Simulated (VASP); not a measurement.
# Cu (P6_3/mmc) in VASP: relaxation of cell and atoms with r2SCAN

Aim: the relaxation of cell and atoms of Cu with r2SCAN.

Everything below comes from runs of VASP 6.6.1. Logs are shortened: lines on timing, memory, paths and dates and some standing lists are left out, and cuts for length are marked.

## Step 1: The cell of the first run

Symmetry: P6_3/mmc, No. 194, hexagonal system. Conventional cell: a = 2.546 Å, b = 2.546 Å, c = 4.096 Å, α = 90.00°, β = 90.00°, γ = 120.00°. Cu (site symmetry -6m2) has 12 Cu at 2.52 to 2.55 Å within 3.3 Å.

This isn't the form of Cu at room conditions, which is fcc.

## Step 2: Relaxation of cell and atoms, r2SCAN

File POSCAR:

```
Cu
1.0
    2.5457460316      0.0000000000      0.0000000000
   -1.2728730158      2.2046807350      0.0000000000
    0.0000000000      0.0000000000      4.0963854543
Cu
2
Direct
    0.3333333333      0.6666666667      0.2500000000
    0.6666666667      0.3333333333      0.7500000000
```

File INCAR.step1:

```
PREC = Accurate
ENCUT = 600
ISMEAR = 0
SIGMA = 0.1
LREAL = False
LASPH = True
NELM = 60
GGA = PE
ALGO = Normal
EDIFF = 1E-4
LWAVE = True
LCHARG = False
```

File INCAR.step2:

```
PREC = Accurate
ENCUT = 600
EDIFF = 1E-6
ISMEAR = 0
SIGMA = 0.1
LREAL = False
LASPH = True
NELM = 60
ALGO = Normal
ISIF = 3
LWAVE = False
LCHARG = False
METAGGA = R2SCAN
LMIXTAU = True
IBRION = 2
NSW = 80
EDIFFG = -0.01
ISTART = 1
```

File KPOINTS:

```
Automatic mesh
0
Gamma
  18 18 10
```

Potentials or basis: VASP PAW PBE potentials, release 64 (Cu).

On the command line:

```console
cat potpaw_PBE.64/Cu/POTCAR > POTCAR
cp INCAR.step1 INCAR
mpirun -np 1 vasp_std > vasp.out
cp INCAR.step2 INCAR
mpirun -np 1 vasp_std > vasp.out
```

OUTCAR:

```text
PREC = Accurate
   ENCUT = 600
   EDIFF = 1E-6
   ISMEAR = 0
   LREAL = False
   LASPH = True
   NELM = 60
   ISIF = 3
   METAGGA = R2SCAN
   IBRION = 2
   NSW = 80
   EDIFFG = -0.01
   ISTART = 1

 ion  position               nearest neighbor table
   1  0.333  0.667  0.250-   2 2.52   2 2.52   2 2.52   2 2.52   2 2.52   2 2.52
   2  0.667  0.333  0.750-   1 2.52   1 2.52   1 2.52   1 2.52   1 2.52   1 2.52

  LATTYP: Found a hexagonal cell.
 ALAT       =     2.5457460316
 C/A-ratio  =     1.6091100225

  Lattice vectors:

 A1 = (   2.5457460316,   0.0000000000,   0.0000000000)
 A2 = (  -1.2728730158,   2.2046807350,   0.0000000000)
 A3 = (   0.0000000000,   0.0000000000,   4.0963854543)

Analysis of symmetry for initial positions (statically):
=====================================================================
 Subroutine PRICEL returns:
 Original cell was already a primitive cell.

 Routine SETGRP: Setting up the symmetry group for a
 hexagonal supercell.

 Subroutine GETGRP returns: Found 24 space group operations
 (whereof 12 operations were pure point group operations)
 out of a pool of 24 trial point group operations.

The static configuration has the point symmetry D_3d.
 The point group associated with its full space group is D_6h.

Analysis of symmetry for dynamics (positions and initial velocities):
=====================================================================
 Subroutine PRICEL returns:
 Original cell was already a primitive cell.

 Routine SETGRP: Setting up the symmetry group for a
 hexagonal supercell.

 Subroutine GETGRP returns: Found 24 space group operations
 (whereof 12 operations were pure point group operations)
 out of a pool of 24 trial point group operations.

The dynamic configuration has the point symmetry D_3d.
 The point group associated with its full space group is D_6h.

 Subroutine INISYM returns: Found 24 space group operations
 (whereof 12 operations are pure point group operations),
 and found     1 'primitive' translations

----------------------------------------------------------------------------------------

                                     Primitive cell

  volume of cell :      22.9912

  direct lattice vectors                    reciprocal lattice vectors
     2.545746032  0.000000000  0.000000000     0.392812161  0.226790207  0.000000000
    -1.272873016  2.204680735  0.000000000     0.000000000  0.453580414  0.000000000
     0.000000000  0.000000000  4.096385454     0.000000000  0.000000000  0.244117652

  length of vectors
     2.545746032  2.545746032  4.096385454     0.453580414  0.453580414  0.244117652

  position of ions in fractional coordinates (direct lattice)
     0.333333333  0.666666667  0.250000000
     0.666666667  0.333333333  0.750000000

  ion indices of the primitive-cell ions
   primitive index   ion index
                 1           1
                 2           2

----------------------------------------------------------------------------------------

 KPOINTS: Automatic mesh

Automatic generation of k-mesh.
 Grid dimensions read from file:
 generate k-points for:   18   18   10

 Generating k-lattice:

  Cartesian coordinates                     Fractional coordinates (reciprocal lattice)
     0.021822898  0.012599456  0.000000000     0.055555556  0.000000000  0.000000000
     0.000000000  0.025198912  0.000000000     0.000000000  0.055555556  0.000000000
     0.000000000  0.000000000  0.024411765     0.000000000  0.000000000  0.100000000

  Length of vectors
     0.025198912  0.025198912  0.024411765

  Shift w.r.t. Gamma in fractional coordinates (k-lattice)
     0.000000000  0.000000000  0.000000000

 Subroutine IBZKPT returns following result:
 ===========================================

 Found    222 irreducible k-points:

 Following reciprocal coordinates:
            Coordinates               Weight
  0.000000  0.000000  0.000000      1.000000
  0.055556 -0.000000  0.000000      6.000000
  0.111111 -0.000000  0.000000      6.000000
  0.166667 -0.000000  0.000000      6.000000
  0.222222 -0.000000  0.000000      6.000000
  0.277778  0.000000  0.000000      6.000000
[... 16 lines left out ...]
  0.333333  0.111111  0.000000     12.000000
  0.388889  0.111111  0.000000     12.000000
 [... further k-points ...]
   k-points           NKPTS =    222   k-points in BZ     NKDIM =    222   number of bands    NBANDS=     15
   number of dos      NEDOS =    301   number of ions     NIONS =      2
   total plane-waves  NPLWV =  14400
   dimension x,y,z NGX =    20 NGY =   20 NGZ =   36
   dimension x,y,z NGXF=    40 NGYF=   40 NGZF=   72
   ions per type =               2
   NGX,Y,Z   is equivalent  to a cutoff of  13.06, 13.06, 14.61 a.u.
   NGXF,Y,Z  is equivalent  to a cutoff of  26.12, 26.12, 29.22 a.u.
 SYSTEM =  unknown system
   PREC   = accura    normal or accurate (medium, high low for compatibility)
   ISTART =      1    job   : 0-new  1-cont  2-samecut
   ICHARG =      0    charge: 1-file 2-atom 10-const
   ISPIN  =      1    spin polarized calculation?
   LNONCOLLINEAR =      F non collinear calculations
   LSORBIT =      F    spin-orbit coupling
   LASPH  =      T    aspherical Exc in radial PAW
   ENCUT  =  600.0 eV  44.10 Ry    6.64 a.u.   5.08  5.08  8.18*2*pi/ulx,y,z
   NELM   =     60;   NELMIN=  2; NELMDL=  0     # of ELM steps
   EDIFF  = 0.1E-05   stopping-criterion for ELM
   LREAL  =      F    real-space projection
   EDIFFG = -.1E-01   stopping-criterion for IOM
   NSW    =     80    number of steps for IOM
   IBRION =      2    ionic relax: 0-MD 1-quasi-New 2-CG
   NFREE  =      1    steps in history (QN), initial steepest desc. (CG)
   ISIF   =      3    stress and relaxation
   ISYM   =      2    0-nonsym 1-usesym 2-fastsym
   POTIM  = 0.5000    time-step for ionic-motion
   TEBEG  =    0.0;   TEEND  =   0.0 temperature during run
   PSTRESS=    0.0 pullay stress
   NELECT =      22.0000    total number of electrons
   NUPDOWN=      -1.0000    fix difference up-down
   EMIN   =  10.00;   EMAX   =-10.00  energy-range for DOS
   EFERMI =   0.00;   METHOD = LEGACY
   ISMEAR =     0;   SIGMA  =   0.10  broadening in eV -4-tet -1-fermi 0-gaus
   EFERMI_NEDOS =   21; number of points for ismear=-14 and -15
   IALGO  =     38    algorithm
   IMIX   =      4    mixing-type and parameters
     AMIX     =   0.40;   BMIX     =  1.00
     AMIX_MAG =   1.60;   BMIX_MAG =  1.00
  volume/ion in A,a.u.               =      11.50        77.58
  Fermi-wavevector in a.u.,A,eV,Ry     =   1.613226  3.048555 35.409133  2.602498
  Thomas-Fermi vector in A             =   2.708329
   LORBIT       =      0    0 simple, 1 ext, 2 COOP (PROOUT), +10 PAW based schemes
   METAGGA = R2SCAN    functional components
   LHFCALC =     F    Hartree Fock is set to
   AEXX    =    0.0000 exact exchange contribution
   IVDW    =     0    specifies the selected vdW correction
   LEPSILON=     F    determine dielectric tensor
   LRPA    =     F    only Hartree local field effects (RPA)
 conjugate gradient relaxation of ions
 non-spin polarized calculation
 Gauss-broadening in eV      SIGMA  =   0.10
  energy-cutoff  :      600.00
  volume of cell :       22.99
 maximum number of plane-waves:       784
   NGX = 11   NGY = 11   NGZ = 17

--------------------------------------- Ionic step        1  -------------------------------------------

 number of electron      21.9999991 magnetization

 Free energy of the ion-electron system (eV)
  ---------------------------------------------------
  ext. energy  EPLUGINS =         0.00000000
  ---------------------------------------------------
  free energy    TOTEN  =       -21.63127140 eV

  energy without entropy =      -21.62725871  energy(sigma->0) =      -21.62926505

------------------------ aborting loop because EDIFF is reached ----------------------------------------

  FORCE on cell =-STRESS in cart. coord.  units (eV):
  Direction    XX          YY          ZZ          XY          YZ          ZX
  --------------------------------------------------------------------------------------
  -------------------------------------------------------------------------------------
  Total       -0.1093542     -0.1093542      0.2761965      0.0000000      0.0000000      0.0000000
  in kB       -7.6205142     -7.6205142     19.2471853      0.0000000      0.0000000      0.0000000
  external PRESSURE =       1.3353857 kB  Pullay stress =       0.0000000 kB

 VOLUME and BASIS-vectors are now :
 -----------------------------------------------------------------------------
  energy-cutoff  :      600.00
  volume of cell :       22.99
      direct lattice vectors                 reciprocal lattice vectors
     2.545746032  0.000000000  0.000000000     0.392812161  0.226790207  0.000000000
    -1.272873016  2.204680735  0.000000000     0.000000000  0.453580414  0.000000000
     0.000000000  0.000000000  4.096385454     0.000000000  0.000000000  0.244117652
[... 217 lines left out ...]
 POSITION                                       TOTAL-FORCE (eV/Angst)
 -----------------------------------------------------------------------------------
     -0.00000      1.46400      1.03427         0.000000      0.000000      0.000000
      1.26786      0.73200      3.10282        -0.000000     -0.000000     -0.000000
 -----------------------------------------------------------------------------------
    total drift:                               -0.000000      0.000000     -0.000000

  FREE ENERGIE OF THE ION-ELECTRON SYSTEM (eV)
  ---------------------------------------------------
  free  energy   TOTEN  =       -21.6330332212 eV

  energy  without entropy=      -21.6286649722  energy(sigma->0) =      -21.63084910

--------------------------------------- Ionic step        8  -------------------------------------------

 number of electron      21.9999997 magnetization

 Free energy of the ion-electron system (eV)
  ---------------------------------------------------
  ext. energy  EPLUGINS =         0.00000000
  ---------------------------------------------------
  free energy    TOTEN  =       -21.63302259 eV

  energy without entropy =      -21.62865074  energy(sigma->0) =      -21.63083666

 E-fermi :   7.6759     XC(G=0): -13.9268

 val. band max:        7.6728805222   @ k =   0.5000  -0.0000   0.1000
 cond. band min:       7.7071697765   @ k =   0.3333   0.1667   0.3000
 fundamental gap:      0.0342892543
 Fermi energy:         7.6758677955

 k-point     1 :       0.0000    0.0000    0.0000
  band No.  band energies     occupation
      1      -2.1483      2.00000
      2       2.3411      2.00000
      3       4.5113      2.00000
      4       4.5694      2.00000
      5       4.5696      2.00000
      6       4.7903      2.00000
      7       4.7905      2.00000
      8       5.0807      2.00000
      9       5.0807      2.00000
     10       5.8684      2.00000
     11       5.8685      2.00000
     12       6.6149      2.00000
     13      11.8564      0.00000
     14      30.1047      0.00000
     15      30.9186      0.00000
[... 397 lines left out ...]
 k-point    24 :       0.3889    0.1111    0.0000
  band No.  band energies     occupation
      1       2.6347      2.00000
      2       3.0438      2.00000
      3       3.1683      2.00000
      4       4.1758      2.00000
      5       4.4184      2.00000
      6       4.5874      2.00000
      7       4.8320      2.00000
      8       5.8522      2.00000
      9       5.9663      2.00000
     10       5.9813      2.00000
     11       7.4484      1.99871
     12      10.7437      0.00000
     13      15.5938      0.00000
     14      16.1909      0.00000
     15      18.9530      0.00000

 [... further k-points ...]

------------------------ aborting loop because EDIFF is reached ----------------------------------------

  FORCE on cell =-STRESS in cart. coord.  units (eV):
  Direction    XX          YY          ZZ          XY          YZ          ZX
  --------------------------------------------------------------------------------------
  -------------------------------------------------------------------------------------
  Total        0.0152889      0.0152889      0.0001382      0.0000000      0.0000000      0.0000000
  in kB        1.0655520      1.0655520      0.0096352      0.0000000      0.0000000      0.0000000
  external PRESSURE =       0.7135798 kB  Pullay stress =       0.0000000 kB

 VOLUME and BASIS-vectors are now :
 -----------------------------------------------------------------------------
  energy-cutoff  :      600.00
  volume of cell :       22.99
      direct lattice vectors                 reciprocal lattice vectors
     2.533609099  0.000000000  0.000000000     0.394693878  0.227876617 -0.000000000
    -1.266804550  2.194169843  0.000000000    -0.000000000  0.455753233 -0.000000000
     0.000000000  0.000000000  4.135265340    -0.000000000 -0.000000000  0.241822451

 POSITION                                       TOTAL-FORCE (eV/Angst)
 -----------------------------------------------------------------------------------
     -0.00000      1.46278      1.03382        -0.000000     -0.000000      0.000000
      1.26680      0.73139      3.10145         0.000000      0.000000     -0.000000
 -----------------------------------------------------------------------------------
    total drift:                               -0.000000      0.000000     -0.000000

  FREE ENERGIE OF THE ION-ELECTRON SYSTEM (eV)
  ---------------------------------------------------
  free  energy   TOTEN  =       -21.6330225931 eV

  energy  without entropy=      -21.6286507364  energy(sigma->0) =      -21.63083666

 reached required accuracy - stopping structural energy minimisation
```

Wall time 9.5 min (1 thread of Intel Xeon 6975P-C (Granite Rapids), shared host); peak memory 0.2 GiB.

What came out:

* Free energy: -21.6330 eV
* Relaxed volume: 11.49 Å³/atom
* Relaxed cell: a = 2.534 Å, b = 2.534 Å, c = 4.135 Å, α = 90.00°, β = 90.00°, γ = 120.00°
* Space group after relaxing (to 0.1 Å): P6_3/mmc (No. 194)
* Energy gained by relaxing: 0.9 meV/atom
* Ionic steps: 8
* Pressure after relaxing: 0.1 GPa
* Band gap on the k mesh: zero (bands 11 and 12 overlap by 6.37 eV)

The path:
```tsv
step	energy change (eV)	largest force (eV/Å)	pressure (GPa)	volume (Å³)
1	0.0000	0.0000	0.13	22.99
2	-0.0016	0.0000	0.12	23.02
3	-0.0015	0.0000	-0.15	23.05
4	-0.0018	0.0000	-0.27	23.04
5	-0.0018	0.0000	-0.19	23.04
6	-0.0018	0.0000	-0.19	23.04
7	-0.0018	0.0000	-0.19	23.04
8	-0.0018	0.0000	0.07	22.99
```

Final structure:
```yaml
crystal:
  lattice:
    - [2.53361, 0.00000, 0.00000]
    - [-1.26680, 2.19417, 0.00000]
    - [0.00000, 0.00000, 4.13527]
  atoms:
    - { symbol: Cu, position: [0.33333, 0.66667, 0.25000] }
    - { symbol: Cu, position: [0.66667, 0.33333, 0.75000] }
```

Levels at points of the mesh, in eV from the Fermi level:
```csv
k point,band 7,band 8,band 9,band 10,band 11,band 12,band 13,band 14,band 15
"(0.00, 0.00, 0.00)",-2.89,-2.60,-2.60,-1.81,-1.81,-1.06,4.18,22.43,23.24
"(0.50, 0.00, 0.00)",-2.84,-1.70,-1.66,-1.60,0.04,1.76,8.30,8.81,11.24
"(0.00, 0.00, 0.50)",-3.15,-3.15,-2.04,-2.04,-2.04,-2.04,13.29,13.29,23.18
"(0.50, 0.00, 0.50)",-1.98,-1.98,-1.64,-1.64,0.55,0.55,5.30,5.30,17.23
```

Caveat: the PAW data sets were made with another functional, which shifts forces and pressure a little.
